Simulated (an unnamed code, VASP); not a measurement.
**Ir4Pt: VASP beside the unnamed code**

The input INCAR:

```
SYSTEM = Ir4Pt
  ALGO = Normal
  DIPOL = 0.5 0.5 0.500
  EDIFF = 1E-6
  ENCUT = 520
  IDIPOL = 3
  ISIF = 2
  ISMEAR = -1
  LASPH = .True.
  LCHARG = .False.
  LDIPOL = .True.
  LREAL = .False.
  LWAVE = .False.
  NBANDS = 31
  NELM = 100
  PREC = Accurate
  SIGMA = 0.08
```

Contents of KPOINTS:

```
k-points
0
Gamma
  15 15 1
  0 0 0
```

The input POSCAR:

```
Ir4Pt
1.0
    2.6954010160      0.0000000000      0.0000000000
   -1.3477005080      2.3342857532      0.0000000000
    0.0000000000      0.0000000000     24.8031000000
Pt Ir
1 4
Direct
    0.8333333333      0.1666666667      0.3246532189
    0.1666666667      0.8333333333      0.4114604757
    0.5000000000      0.5000000000      0.4999999993
    0.8333333333      0.1666666667      0.5885395247
    0.1666666667      0.8333333333      0.6753467814
```

Input for the unnamed code:

```yaml
crystal:
  lattice:
    - [2.695401016, 0.0, 0.0]
    - [-1.347700508, 2.3342857532, 0.0]
    - [0.0, 0.0, 24.8031]
  atoms:
    - { symbol: Pt, position: [0.8333333333, 0.1666666667, 0.3246532189] }
    - { symbol: Ir, position: [0.1666666667, 0.8333333333, 0.4114604757] }
    - { symbol: Ir, position: [0.5, 0.5, 0.4999999993] }
    - { symbol: Ir, position: [0.8333333333, 0.1666666667, 0.5885395247] }
    - { symbol: Ir, position: [0.1666666667, 0.8333333333, 0.6753467814] }
kpoints:
  mp_grid: { grid: [15, 15, 1] }
scf:
  occupations: { method: fermi_dirac, width: 0.08 }
hamiltonian:
  xc: lda
  pseudopotentials: { kind: all_electron, lapw: { basis_error: 0.001 } }
output:
  forces: true
  stress: true
  eigenvalues: true
efield:
  axis: 3
  amplitude: 0
  dipole_correction: true
```

Alike in both runs: task single point; functional LDA; k mesh 15 × 15 × 1; occupations fermi-dirac, width 0.08 eV; no spin polarisation.

|  | VASP | unnamed code |
| --- | --- | --- |
| version | VASP 6.6.1 | unnamed code |
| potentials or method | VASP PAW LDA potentials, release 64 (Pt, Ir), cutoff 520 eV | all-electron LAPW, scalar-relativistic |

The unnamed code gave:

| Quantity | Value |
| --- | --- |
| rms of the force components (eV/Å) | 0.464 |

Problem. What did VASP give for the same quantities?

Solution. rms of the force components (eV/Å): 0.467.

LDA's correlation is that of Perdew and Zunger in VASP and of Perdew and Wang (1992) in the unnamed code. Atom by atom the forces differ by 0.038 eV/Å (rms over components). The unnamed code ran all-electron here, and VASP with PAW potentials.

Neither program's run includes spin-orbit coupling.

How long it took:

|  | VASP | unnamed code |
| --- | --- | --- |
| wall time | not given | 90 s |
| run on | 1 core | 2 threads |
| processor | Intel Xeon 6975P-C (Granite Rapids) | Intel Xeon 6975P-C (Granite Rapids) |
| launch command | `mpirun -np 1 vasp_std > vasp.out` | `dft run input.yaml --threads 2 --pin off --max-ram 4096MiB --backend cpu --events-out ev --progress --plain --runs-dir out` |

Each time is that of a single run on a host shared with other jobs, which can slow it. A time includes anything else that the run computed. The unnamed code was a development build.
